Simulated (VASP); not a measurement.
Set up this calculation in VASP 6.6.1, as the native input.

| Item | Value |
| --- | --- |
| Task | single point |
| Functional | LDA |
| Potentials or basis | VASP PAW LDA potentials, release 64 (Be, Sb) |
| Cutoff | 600 eV |
| k mesh | 11 × 11 × 11 |
| Occupations | gaussian, width 0.0358 eV |
| Spin | no spin polarisation |
| Dipole correction | no |
| Further INCAR settings | ALGO = Normal; EDIFF = 1e-06; NBANDS = 10 |

The structure of BeSb lies in POSCAR:

```
BeSb
1.0
    0.0000000000      2.7646500000      2.7646500000
    2.7646500000      0.0000000000      2.7646500000
    2.7646500000      2.7646500000      0.0000000000
Be Sb
1 1
Direct
    0.0000000000      0.0000000000      0.0000000000
    0.5000000000      0.5000000000      0.5000000000
```

One way to write it, as run:

INCAR

```
SYSTEM = BeSb
ALGO     = Normal         ! electronic algorithm
EDIFF    = 1E-6           ! SCF threshold, eV
ENCUT    = 600            ! plane-wave cutoff, eV
GGA_COMPAT= .False.      
ISIF     = 2              ! what is computed and relaxed
ISMEAR   = 0              ! smearing method
LASPH    = .True.         ! aspherical terms in the spheres
LCHARG   = .True.         ! write CHGCAR
LELF     = .True.         ! ELF
LREAL    = .False.        ! projectors in reciprocal space
LVHAR    = .True.       
LWAVE    = .False.        ! write WAVECAR
NBANDS   = 10             ! bands
NELM     = 120            ! most SCF steps
PREC     = Accurate       ! precision mode
SIGMA    = 0.0358         ! smearing width, eV
```

KPOINTS

```
k-points
0
Gamma
  11 11 11
  0 0 0
```

Potentials or basis: VASP PAW LDA potentials, release 64 (Be, Sb).

Command:

```bash
$ cat potpaw_LDA.64/Be/POTCAR potpaw_LDA.64/Sb/POTCAR > POTCAR
$ mpirun -np 1 vasp_std > vasp.out
```

Results of the run:

The pressure is -11.0 GPa. The band gap on the k mesh is zero (an odd number of electrons rules out a gap without spin polarisation).

Caveat: the cell stands under tension; spin-orbit coupling is left out, which moves the levels of the heavy elements; an odd number of electrons without spin polarisation forces a metal; a magnetic or distorted state may lie lower.

Wall time 18 s on 1 thread of Intel(R) Xeon(R) Processor (Emerald Rapids) (shared host), peak memory 0.17 GiB.
